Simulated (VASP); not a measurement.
# HfSi3O2 (P4mm) in VASP: single point with PBE

Aim: the single point of HfSi3O2 with PBE.

Program: VASP 6.6.1. These are calculated values, not measurements. Logs are shortened: lines on timing, memory, paths and dates and some standing lists are left out, and cuts for length are marked.

### Step 1. The cell of the first run

Symmetry: P4mm, No. 99, tetragonal system. Conventional cell: a = 3.502 Å, b = 3.502 Å, c = 6.410 Å, α = 90.00°, β = 90.00°, γ = 90.00°. Within 2.9 Å of Hf (site symmetry 4mm) lie 4 O at 2.17 Å and 1 Si at 2.58 Å. Si (site symmetry 4mm) has 5 Si at 2.47 to 2.62 Å and 4 Hf at 3.03 Å within 3.3 Å. Si (site symmetry 4mm) has 4 O at 1.98 Å and 1 Si at 2.47 Å within 2.6 Å. Si (site symmetry 4mm) has 1 Hf at 2.58 Å and 12 Si at 2.62 to 3.50 Å and 4 O at 3.09 Å within 3.6 Å. Within 2.6 Å of O (site symmetry 2mm) lie 2 Si at 1.98 Å and 2 Hf at 2.17 Å and 4 O at 2.48 Å.

The cell was generated, and may not be a known phase.

### Step 2. Single point, PBE

File INCAR:

```
SYSTEM = HfSi3O2
PREC     = Accurate       ! precision mode
ENCUT    = 600            ! plane-wave cutoff, eV
EDIFF    = 1E-6           ! SCF threshold, eV
ISMEAR   = 0              ! smearing method
SIGMA    = 0.2            ! smearing width, eV
LREAL    = .False.        ! projectors in reciprocal space
LASPH    = .True.         ! aspherical terms in the spheres
NELM     = 120            ! most SCF steps
ALGO     = Normal         ! electronic algorithm
ISIF     = 2              ! what is computed and relaxed
LWAVE    = .False.        ! write WAVECAR
LCHARG   = .False.        ! write CHGCAR
GGA      = PE             ! functional
NBANDS   = 26             ! bands
GGA_COMPAT= .False.
```

File KPOINTS:

```
Automatic mesh
0
Gamma
  4 4 3
  0 0 0
```

File POSCAR:

```
HfSi3O2
1.0
    3.5019978957      0.0000000000      0.0000000000
    0.0000000000      3.5019978957      0.0000000000
    0.0000000000      0.0000000000      6.4098915249
Hf Si O
1 3 2
Direct
    0.0000000000      0.0000000000      0.2175123656
    0.5000000000      0.5000000000      0.4893546056
    0.5000000000      0.5000000000      0.8754633690
    0.0000000000      0.0000000000      0.6207064025
    0.5000000000      0.0000000000      1.0187770637
    0.0000000000      0.5000000000      1.0187770637
```

Potentials or basis: VASP PAW PBE potentials, release 64 (Hf_pv, Si, O).

Started as:

```
$ cat potpaw_PBE.64/Hf_pv/POTCAR potpaw_PBE.64/Si/POTCAR potpaw_PBE.64/O/POTCAR > POTCAR
$ mpirun -np 1 vasp_std > vasp.out
```

OUTCAR:

```text
SYSTEM = HfSi3O2
   PREC = Accurate
   ENCUT = 600
   EDIFF = 1E-6
   ISMEAR = 0
   LREAL = .False.
   LASPH = .True.
   NELM = 120
   ISIF = 2
   GGA = PE

 ion  position               nearest neighbor table
   1  0.000  0.000  0.218-   5 2.17   6 2.17   6 2.17   5 2.17   4 2.58   2 3.03   2 3.03   2 3.03
                             2 3.03   3 3.31   3 3.31   3 3.31   3 3.31
   2  0.500  0.500  0.489-   3 2.47   4 2.62   4 2.62   4 2.62   4 2.62   1 3.03   1 3.03   1 3.03
                             1 3.03
   3  0.500  0.500  0.875-   5 1.98   6 1.98   5 1.98   6 1.98   2 2.47   4 2.97   4 2.97   4 2.97
                             4 2.97   1 3.31   1 3.31   1 3.31   1 3.31
   4  0.000  0.000  0.621-   1 2.58   2 2.62   2 2.62   2 2.62   2 2.62   3 2.97   3 2.97   3 2.97
                             3 2.97
   5  0.500  0.000  0.019-   3 1.98   3 1.98   1 2.17   1 2.17
   6  0.000  0.500  0.019-   3 1.98   3 1.98   1 2.17   1 2.17

  LATTYP: Found a simple tetragonal cell.
 ALAT       =     3.5019978957
 C/A-ratio  =     1.8303527631

  Lattice vectors:

 A1 = (   3.5019978957,   0.0000000000,   0.0000000000)
 A2 = (   0.0000000000,   3.5019978957,   0.0000000000)
 A3 = (   0.0000000000,   0.0000000000,   6.4098915249)

Analysis of symmetry for initial positions (statically):
=====================================================================
 Subroutine PRICEL returns:
 Original cell was already a primitive cell.

 Routine SETGRP: Setting up the symmetry group for a
 simple tetragonal supercell.

 Subroutine GETGRP returns: Found  8 space group operations
 (whereof  8 operations were pure point group operations)
 out of a pool of 16 trial point group operations.

The static configuration has the point symmetry C_4v.

Analysis of symmetry for dynamics (positions and initial velocities):
=====================================================================
 Subroutine PRICEL returns:
 Original cell was already a primitive cell.

 Routine SETGRP: Setting up the symmetry group for a
 simple tetragonal supercell.

 Subroutine GETGRP returns: Found  8 space group operations
 (whereof  8 operations were pure point group operations)
 out of a pool of 16 trial point group operations.

The dynamic configuration has the point symmetry C_4v.

 Subroutine INISYM returns: Found  8 space group operations
 (whereof  8 operations are pure point group operations),
[... 91 lines left out ...]
   EDIFF  = 0.1E-05   stopping-criterion for ELM
   LREAL  =      F    real-space projection
   EDIFFG = 0.1E-04   stopping-criterion for IOM
   NSW    =      0    number of steps for IOM
   IBRION =     -1    ionic relax: 0-MD 1-quasi-New 2-CG
   NFREE  =      0    steps in history (QN), initial steepest desc. (CG)
   ISIF   =      2    stress and relaxation
   ISYM   =      2    0-nonsym 1-usesym 2-fastsym
   POTIM  = 0.5000    time-step for ionic-motion
   TEBEG  =    0.0;   TEEND  =   0.0 temperature during run
   PSTRESS=    0.0 pullay stress
   NELECT =      34.0000    total number of electrons
   NUPDOWN=      -1.0000    fix difference up-down
   EMIN   =  10.00;   EMAX   =-10.00  energy-range for DOS
   EFERMI =   0.00;   METHOD = LEGACY
   ISMEAR =     0;   SIGMA  =   0.20  broadening in eV -4-tet -1-fermi 0-gaus
   EFERMI_NEDOS =   21; number of points for ismear=-14 and -15
   IALGO  =     38    algorithm
   IMIX   =      4    mixing-type and parameters
     AMIX     =   0.40;   BMIX     =  1.00
     AMIX_MAG =   1.60;   BMIX_MAG =  1.00
  volume/ion in A,a.u.               =      13.10        88.42
  Fermi-wavevector in a.u.,A,eV,Ry     =   1.238056  2.339587 20.854777  1.532783
  Thomas-Fermi vector in A             =   2.372597
   LORBIT       =      0    0 simple, 1 ext, 2 COOP (PROOUT), +10 PAW based schemes
   GGA     = PE    functional components
   LHFCALC =     F    Hartree Fock is set to
   AEXX    =    0.0000 exact exchange contribution
   IVDW    =     0    specifies the selected vdW correction
   LEPSILON=     F    determine dielectric tensor
   LRPA    =     F    only Hartree local field effects (RPA)
 non-spin polarized calculation
 Gauss-broadening in eV      SIGMA  =   0.20
  energy-cutoff  :      600.00
  volume of cell :       78.61
 maximum number of plane-waves:      2648
 NGX is ok and might be reduce to    28
   NGX = 13   NGY = 13   NGZ = 25

 number of electron      33.9999999 magnetization

 Free energy of the ion-electron system (eV)
  ---------------------------------------------------
  ext. energy  EPLUGINS =         0.00000000
  ---------------------------------------------------
  free energy    TOTEN  =       -42.48647492 eV

  energy without entropy =      -42.46070129  energy(sigma->0) =      -42.47358811

 E-fermi :   8.4668     XC(G=0): -11.3428

 val. band max:        8.4460398407   @ k =   0.5000   0.5000   0.3333
 cond. band min:       8.6135943044   @ k =   0.5000   0.0000   0.0000
 fundamental gap:      0.1675544637
 Fermi energy:         8.4667978955

 k-point     1 :       0.0000    0.0000    0.0000
  band No.  band energies     occupation
      1     -23.1974      2.00000
      2     -23.1634      2.00000
      3     -23.1634      2.00000
      4     -13.6035      2.00000
      5     -11.2896      2.00000
      6      -3.7550      2.00000
[... 337 lines left out ...]
     25      14.0710      0.00000
     26      16.0792      0.00000

------------------------ aborting loop because EDIFF is reached ----------------------------------------

  FORCE on cell =-STRESS in cart. coord.  units (eV):
  Direction    XX          YY          ZZ          XY          YZ          ZX
  --------------------------------------------------------------------------------------
  -------------------------------------------------------------------------------------
  Total       -0.5117875     -0.5117875     -0.2133880      0.0000000      0.0000000      0.0000000
  in kB      -10.4308041    -10.4308041     -4.3490875      0.0000000      0.0000000      0.0000000
  external PRESSURE =      -8.4035652 kB  Pullay stress =       0.0000000 kB

 VOLUME and BASIS-vectors are now :
 -----------------------------------------------------------------------------
  energy-cutoff  :      600.00
  volume of cell :       78.61
      direct lattice vectors                 reciprocal lattice vectors
     3.501997896  0.000000000  0.000000000     0.285551285  0.000000000  0.000000000
     0.000000000  3.501997896  0.000000000     0.000000000  0.285551285  0.000000000
     0.000000000  0.000000000  6.409891525     0.000000000  0.000000000  0.156008880

 POSITION                                       TOTAL-FORCE (eV/Angst)
 -----------------------------------------------------------------------------------
      0.00000      0.00000      1.39423         0.000000      0.000000     -0.243074
      1.75100      1.75100      3.13671         0.000000     -0.000000     -0.029885
      1.75100      1.75100      5.61163         0.000000      0.000000      0.024119
      0.00000      0.00000      3.97866         0.000000      0.000000      0.000583
      1.75100      0.00000      0.12036         0.000000      0.000000      0.124129
      0.00000      1.75100      0.12036        -0.000000     -0.000000      0.124129
 -----------------------------------------------------------------------------------
    total drift:                               -0.000000     -0.000000      0.000519

  FREE ENERGIE OF THE ION-ELECTRON SYSTEM (eV)
  ---------------------------------------------------
  free  energy   TOTEN  =       -42.4864749211 eV

  energy  without entropy=      -42.4607012935  energy(sigma->0) =      -42.47358811
```

OSZICAR:

```text
N       E                     dE             d eps       ncg     rms          rms(c)
DAV:   1     0.151390624655E+03    0.15139E+03   -0.18608E+04   624   0.136E+03
DAV:   2    -0.360597249510E+02   -0.18745E+03   -0.17832E+03   768   0.279E+02
DAV:   3    -0.463662543160E+02   -0.10307E+02   -0.10220E+02   812   0.572E+01
DAV:   4    -0.464631118041E+02   -0.96857E-01   -0.96741E-01   768   0.637E+00
DAV:   5    -0.464642425116E+02   -0.11307E-02   -0.11303E-02   820   0.637E-01    0.478E+01
DAV:   6    -0.426285151573E+02    0.38357E+01   -0.16103E+01   764   0.237E+01    0.360E+01
DAV:   7    -0.425488207258E+02    0.79694E-01   -0.20629E+00   776   0.949E+00    0.158E+01
DAV:   8    -0.424924322405E+02    0.56388E-01   -0.35054E-01   770   0.373E+00    0.162E+00
DAV:   9    -0.424878059469E+02    0.46263E-02   -0.60559E-02   800   0.127E+00    0.124E+00
DAV:  10    -0.424865744145E+02    0.12315E-02   -0.54539E-03   718   0.439E-01    0.416E-01
DAV:  11    -0.424865075185E+02    0.66896E-04   -0.10942E-03   776   0.188E-01    0.107E-01
DAV:  12    -0.424864771933E+02    0.30325E-04   -0.22214E-04   742   0.965E-02    0.297E-02
DAV:  13    -0.424864747484E+02    0.24449E-05   -0.22312E-05   794   0.290E-02    0.376E-02
DAV:  14    -0.424864749211E+02   -0.17266E-06   -0.60052E-06   688   0.146E-02
   1 F= -.42486475E+02 E0= -.42473588E+02  d E =-.257736E-01
```

stdout:

```text
POSCAR found type information on POSCAR HfSiO
 POSCAR found :  3 types and       6 ions
 scaLAPACK will be used
 LDA part: xc-table for (Slater+PW92), standard interpolation
 POSCAR, INCAR and KPOINTS ok, starting setup
 FFT: planning ... GRIDC
 FFT: planning ... GRID_SOFT
 FFT: planning ... GRID
 WAVECAR not read
 entering main loop
```

It took 30 s on 1 thread of Intel Xeon 8481C, shared host; peak memory 0.21 GiB.

Results:

| Property | Result |
| --- | --- |
| Free energy | -42.4865 eV |
| Pressure | -0.8 GPa |
| Largest force | 0.243 eV/Å |
| Band gap on the k mesh | zero (bands 17 and 18 overlap by 1.12 eV) |

Forces in eV/Å, atoms in the order of the input:
```
Hf   0.000  0.000 -0.243
Si   0.000  0.000 -0.030
Si   0.000  0.000  0.024
Si   0.000  0.000  0.001
O    0.000  0.000  0.124
O    0.000  0.000  0.124
```

Stress tensor (GPa, compression positive):
```
-1.04  0.00  0.00
 0.00 -1.04  0.00
 0.00  0.00 -0.43
```

Levels at points of the mesh, in eV from the Fermi level:
```csv
k point,band 15,band 16,band 17,band 18,band 19,band 20
"(0.00, 0.00, 0.00)",-1.89,-1.89,-0.62,0.70,0.97,2.37
"(0.50, 0.00, 0.00)",-2.04,0.15,0.28,0.66,0.74,1.76
"(0.50, 0.50, 0.00)",-4.06,-3.90,-0.98,-0.25,-0.25,2.05
```

Caveat: the k points lie up to 0.45 Å⁻¹ apart, too coarse for converged energies and pressures of a metal; spin-orbit coupling is left out, which moves the levels of the heavy elements.

The gap in the log of VASP goes by the Fermi energy; the results here count the filled bands.